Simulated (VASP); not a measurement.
Mg3SnO4:

```
Mg Sn O
1.0
    -3.26376    3.26376    2.76822
     3.26376   -3.26376    2.76822
     3.26376    3.26376   -2.76822
Mg Sn O
3 1 4
Direct
  0.50000 0.00000 0.50000
  0.00000 0.50000 0.50000
  0.50000 0.50000 0.00000
  0.00000 0.00000 0.00000
  0.50000 0.50000 0.50000
  0.00000 0.00000 0.50000
  0.50000 0.00000 0.00000
  0.00000 0.50000 0.00000
```

The cell was generated, and may not be a known phase.

```yaml
Program: VASP 6.6.1
Task: relaxation of cell and atoms
Functional: PBE
Potentials_or_basis: VASP PAW PBE potentials, release 64 (Mg, Sn_d, O)
Cutoff: 600 eV
k_mesh: 3 × 3 × 3
Occupations: gaussian, width 0.15 eV
Spin: no spin polarisation
```

At the start: pressure -16.9 GPa; volume 14.74 Å³/atom.

Problem. Where does the relaxation end?

Solution. Over 6 steps the energy falls by 441.2 meV/atom and the volume is 11.40 Å³/atom (-22.7 %); space group I4/mmm (No. 139, to 0.1 Å) before, Im-3m (No. 229, to 0.1 Å).

Step by step:
| step | energy change (eV) | largest force (eV/Å) | pressure (GPa) | volume (Å³) |
| --- | --- | --- | --- | --- |
| 1 | 0.0000 | 0.0000 | -16.87 | 117.95 |
| 2 | -3.4986 | 0.0000 | -1.60 | 92.32 |
| 3 | -3.5016 | 0.0000 | -2.39 | 92.94 |
| 4 | -3.4997 | 0.0000 | -2.98 | 93.43 |
| 5 | -3.5281 | 0.0000 | 0.43 | 90.77 |
| 6 | -3.5294 | 0.0000 | -0.17 | 91.22 |

Final structure:
```cif
data_structure
_symmetry_space_group_name_H-M 'P 1'
_symmetry_Int_Tables_number 1
_cell_length_a 4.9117
_cell_length_b 4.9117
_cell_length_c 4.9117
_cell_angle_alpha 109.421
_cell_angle_beta 109.421
_cell_angle_gamma 109.572
_cell_volume 91.22
loop_
_atom_site_label
_atom_site_type_symbol
_atom_site_fract_x
_atom_site_fract_y
_atom_site_fract_z
_atom_site_occupancy
Mg1 Mg 0.50000 0.00000 0.50000 1
Mg2 Mg 0.00000 0.50000 0.50000 1
Mg3 Mg 0.50000 0.50000 0.00000 1
Sn1 Sn 0.00000 0.00000 0.00000 1
O1 O 0.50000 0.50000 0.50000 1
O2 O 0.00000 0.00000 0.50000 1
O3 O 0.50000 0.00000 0.00000 1
O4 O 0.00000 0.50000 0.00000 1
```

Caveat: the k points lie up to 0.52 Å⁻¹ apart in the final cell; the volume moved by over 15 % at a fixed basis, so the end points are rough.

Time and hardware: the PBE cell relaxation behind this (8 atoms in its input) took 4.7 min of wall time on one MPI rank of Intel Xeon 8481C. Launch command: `mpirun -np 1 vasp_std > vasp.out`. The host was shared with other jobs, which can slow a run.
